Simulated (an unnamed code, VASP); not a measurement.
# Cu6H in VASP and in the unnamed code

Contents of INCAR:

```
PREC = Accurate
ENCUT = 520
EDIFF = 1E-7
ISMEAR = 0
SIGMA = 0.1
LREAL = False
LASPH = True
NELM = 100
ALGO = Normal
ISIF = 2
LWAVE = False
LCHARG = False
LDIPOL = True
IDIPOL = 3
DIPOL = 0.5 0.5 0.289
GGA = PE
NBANDS = 80
```

Contents of KPOINTS:

```
regular mesh
0
Gamma
  5 5 1
```

Contents of POSCAR:

```
Cu6H
1.0
    5.1332392722      0.0000000000      0.0000000000
    0.0000000000      5.1332392722      0.0000000000
    0.0000000000      0.0000000000     21.5289058579
Cu H
12 2
Direct
    0.2500000000      0.2500000000      0.1857967157
    0.2500000000      0.7500000000      0.1857967157
    0.7500000000      0.2500000000      0.1857967157
    0.7500000000      0.7500000000      0.1857967157
    0.0000000000      0.0000000000      0.2677566944
    0.0000000000      0.5000000000      0.2677566944
    0.5000000000      0.0000000000      0.2677566944
    0.5000000000      0.5000000000      0.2677566944
    0.2500000000      0.2500000000      0.3497114952
    0.2500000000      0.7500000000      0.3497114952
    0.7500000000      0.2500000000      0.3497114952
    0.7500000000      0.7500000000      0.3497114952
   -0.0081216128      1.0000000000      0.4152048375
    0.5081216128      1.0000000000      0.4152048375
```

Input for the unnamed code:

```yaml
crystal:
  lattice:
    - [5.1332392722, 0.0, 0.0]
    - [0.0, 5.1332392722, 0.0]
    - [0.0, 0.0, 21.5289058579]
  atoms:
    - { symbol: Cu, position: [0.25, 0.25, 0.1857967157] }
    - { symbol: Cu, position: [0.25, 0.75, 0.1857967157] }
    - { symbol: Cu, position: [0.75, 0.25, 0.1857967157] }
    - { symbol: Cu, position: [0.75, 0.75, 0.1857967157] }
    - { symbol: Cu, position: [0.0, 0.0, 0.2677566944] }
    - { symbol: Cu, position: [0.0, 0.5, 0.2677566944] }
    - { symbol: Cu, position: [0.5, 0.0, 0.2677566944] }
    - { symbol: Cu, position: [0.5, 0.5, 0.2677566944] }
    - { symbol: Cu, position: [0.25, 0.25, 0.3497114952] }
    - { symbol: Cu, position: [0.25, 0.75, 0.3497114952] }
    - { symbol: Cu, position: [0.75, 0.25, 0.3497114952] }
    - { symbol: Cu, position: [0.75, 0.75, 0.3497114952] }
    - { symbol: H, position: [-0.0081216128, 1.0, 0.4152048375] }
    - { symbol: H, position: [0.5081216128, 1.0, 0.4152048375] }
basis:
  ecutwfc: 420
kpoints:
  mp_grid: { grid: [5, 5, 1] }
hamiltonian:
  xc: pbe
scf:
  occupations: { method: gaussian, width: 0.1 }
output:
  forces: true
  eigenvalues: true
efield:
  axis: 3
  dipole_correction: true
  ramp_width: 0.04
```

Alike in both runs: task single point; functional PBE; k mesh 5 × 5 × 1; occupations gaussian, width 0.1 eV; no spin polarisation.

```csv
,VASP,unnamed code
version,VASP 6.6.1,unnamed code
potentials or method,"VASP PAW PBE potentials, release 64 (Cu, H)","scalar-relativistic, plane waves, PAW"
plane-wave cutoff (eV),520,420
valence electrons in the cell,134,230
```

The unnamed code gave:

- gap on the k mesh at the Fermi level (eV): none
- rms of the force components (eV/Å): 0.470

Problem. Estimate VASP's values.

Solution. gap on the k mesh at the Fermi level (eV): none; rms of the force components (eV/Å): 0.472.

Atom by atom the forces differ by 0.011 eV/Å (rms over components). A gap of «none» marks a metal or a gap that the smearing closes. With one functional, cell and mesh, what is left measures potentials, basis and numerics. VASP's potentials hold 134 valence electrons a cell and the unnamed code's 230, so a difference there can come from the potentials and not from the codes.

Time and hardware:

|  | VASP | unnamed code |
| --- | --- | --- |
| wall time | not given | 21 s |
| run on | 1 core | 4 threads |
| processor | Intel Xeon Platinum 8375C (Ice Lake) | Arm Neoverse V2 |
| launch command | `mpirun -np 1 vasp_std > vasp.out` | `dft run input.yaml --threads 4 --pin off --max-ram 12288MiB --backend cpu --events-out ev --progress --plain --runs-dir out` |

Each run was timed once on a shared host, so it is rough. A run may also have computed things that aren't shown. The unnamed code was a development build.
